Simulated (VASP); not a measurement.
Here is a VASP 6.6.1 calculation.

Contents of POSCAR:

```
Zn18HS17
1.0
    5.7180000000      3.3012888392      0.0000000000
   -5.7180000000      3.3012888392      0.0000000000
    0.0000000000      0.0000000000     18.6899900000
Zn S H
18 17 1
Direct
   -0.0039224637     -0.0039224637     -0.0032258328
    0.3333333333      0.6705891303     -0.0032258328
    0.6705891303      0.3333333333     -0.0032258328
   -0.0006273247     -0.0006273247      0.5015664144
    0.3333333333      0.6672939913      0.5015664144
    0.6672939913      0.3333333333      0.5015664144
    0.3333333333      0.3333333333      0.1381054421
    0.6666666667      0.0000000000      0.1682407676
    0.0000000000      0.6666666667      0.1682407676
    0.3333333333      1.0007968034      0.6668966545
    0.6658698633      0.6658698633      0.6668966545
    0.0007968034      0.3333333333      0.6668966545
    0.3333333333      1.0159683018      0.3359402289
    0.6506983649      0.6506983649      0.3359402289
    0.0159683018      0.3333333333      0.3359402289
    0.3333333333      0.3333333333      0.8326385142
    0.6666666667      0.0000000000      0.8310365495
    0.0000000000      0.6666666667      0.8310365495
   -0.0061218600     -0.0061218600      0.1252788675
    0.3333333333      0.6727885267      0.1252788675
    0.6727885267      0.3333333333      0.1252788675
   -0.0009523610     -0.0009523610      0.6251086792
    0.3333333333      0.6676190277      0.6251086792
    0.6676190277      0.3333333333      0.6251086792
    0.6666666667      0.0000000000      0.2928122501
    0.0000000000      0.6666666667      0.2928122501
    0.3333333333      1.0009752433      0.7916254416
    0.6656914234      0.6656914234      0.7916254416
    0.0009752433      0.3333333333      0.7916254416
    0.3333333333      1.0026706752      0.4581546352
    0.6639959915      0.6639959915      0.4581546352
    0.0026706752      0.3333333333      0.4581546352
    0.3333333333      0.3333333333      0.9597924484
    0.6666666667      0.0000000000      0.9571259260
    0.0000000000      0.6666666667      0.9571259260
    0.3333333333      0.3333333333      0.3169973433
```

The input INCAR.step1:

```
SYSTEM = Zn18HS17
ALGO     = Normal         ! electronic algorithm
EDIFF    = 1E-4           ! SCF threshold, eV
ENCUT    = 520            ! plane-wave cutoff, eV
GGA      = PE             ! functional
ISMEAR   = -1             ! smearing method
KPAR     = 2            
LASPH    = .TRUE.         ! aspherical terms in the spheres
LCHARG   = .FALSE.        ! write CHGCAR
LREAL    = Auto         
LWAVE    = .TRUE.         ! write WAVECAR
NBANDS   = 184            ! bands
NCORE    = 2            
NELECT   = 318.0        
NELM     = 80             ! most SCF steps
PREC     = Accurate       ! precision mode
SIGMA    = 0.01           ! smearing width, eV
```

File INCAR.step2:

```
SYSTEM = Zn18HS17
ALGO     = Normal         ! electronic algorithm
EDIFF    = 1E-8           ! SCF threshold, eV
ENCUT    = 520            ! plane-wave cutoff, eV
ISIF     = 2              ! what is computed and relaxed
ISMEAR   = -1             ! smearing method
ISTART   = 1            
KPAR     = 2            
LASPH    = .TRUE.         ! aspherical terms in the spheres
LCHARG   = .FALSE.        ! write CHGCAR
LEFG     = .TRUE.       
LMIXTAU  = .TRUE.       
LREAL    = Auto         
LWAVE    = .FALSE.        ! write WAVECAR
METAGGA  = R2SCAN         ! meta-GGA
NBANDS   = 184            ! bands
NCORE    = 2            
NELECT   = 318.0        
NELM     = 80             ! most SCF steps
PREC     = Accurate       ! precision mode
SIGMA    = 0.01           ! smearing width, eV
```

The input KPOINTS:

```
k-points
0
G
  3 3 1
  0 0 0
```

Potentials or basis: VASP PAW PBE potentials, release 64 (Zn, S, H).

Launch:

```sh
$ cat potpaw_PBE.64/Zn/POTCAR potpaw_PBE.64/S/POTCAR potpaw_PBE.64/H/POTCAR > POTCAR
$ cp INCAR.step1 INCAR
$ mpirun -np 4 vasp_std > vasp.out
$ cp INCAR.step2 INCAR
$ mpirun -np 4 vasp_std > vasp.out
```

**Question.** Estimate the largest force.

**Answer.** 0.084 eV/Å.

Electric field gradients, principal values (V/Å²):
| atom | least | middle | greatest (by size) |
| --- | --- | --- | --- |
| 1 Zn | -9.072 | -17.611 | 26.683 |
| 2 Zn | -9.078 | -17.610 | 26.688 |
| 3 Zn | -9.078 | -17.610 | 26.688 |
| 4 Zn | 4.945 | 10.924 | -15.869 |
| 5 Zn | 4.941 | 10.934 | -15.875 |
| 6 Zn | 4.941 | 10.934 | -15.875 |
| 7 Zn | -75.588 | -75.591 | 151.179 |
| 8 Zn | 1.927 | 1.935 | -3.862 |
| 9 Zn | 1.927 | 1.935 | -3.862 |
| 10 Zn | -0.047 | -0.959 | 1.006 |
| 11 Zn | -0.048 | -0.964 | 1.012 |
| 12 Zn | -0.047 | -0.959 | 1.006 |
| 13 Zn | -8.709 | -49.462 | 58.171 |
| 14 Zn | -8.705 | -49.456 | 58.161 |
| 15 Zn | -8.709 | -49.462 | 58.171 |
| 16 Zn | -8.450 | -8.453 | 16.902 |
| 17 Zn | -6.843 | -6.852 | 13.695 |
| 18 Zn | -6.843 | -6.852 | 13.695 |
| 19 S | -9.609 | -11.749 | 21.359 |
| 20 S | -9.607 | -11.750 | 21.357 |
| 21 S | -9.607 | -11.750 | 21.357 |
| 22 S | -4.847 | -6.012 | 10.860 |
| 23 S | -4.849 | -6.012 | 10.860 |
| 24 S | -4.849 | -6.012 | 10.860 |
| 25 S | 15.055 | 15.056 | -30.112 |
| 26 S | 15.055 | 15.056 | -30.112 |
| 27 S | -0.179 | -1.505 | 1.684 |
| 28 S | -0.179 | -1.505 | 1.684 |
| 29 S | -0.179 | -1.505 | 1.684 |
| 30 S | -9.257 | -14.204 | 23.461 |
| 31 S | -9.257 | -14.203 | 23.461 |
| 32 S | -9.257 | -14.204 | 23.461 |
| 33 S | 1.338 | 1.338 | -2.677 |
| 34 S | 3.404 | 3.406 | -6.810 |
| 35 S | 3.404 | 3.406 | -6.810 |
| 36 H | 0.947 | 0.948 | -1.894 |

Caveat: the cell carries a net charge on a neutralising background, which shifts energy and pressure; without QUAD_EFG the Cq values of the log hold for a quadrupole moment of 1 mb, not for the nuclei; the PAW data sets were made with another functional, which shifts forces and pressure a little.

Time and hardware: the VASP run behind this (36 atoms in its input) took 19 min (wall time) on 4 MPI ranks of virtual AMD Turin. The host was shared with other jobs.
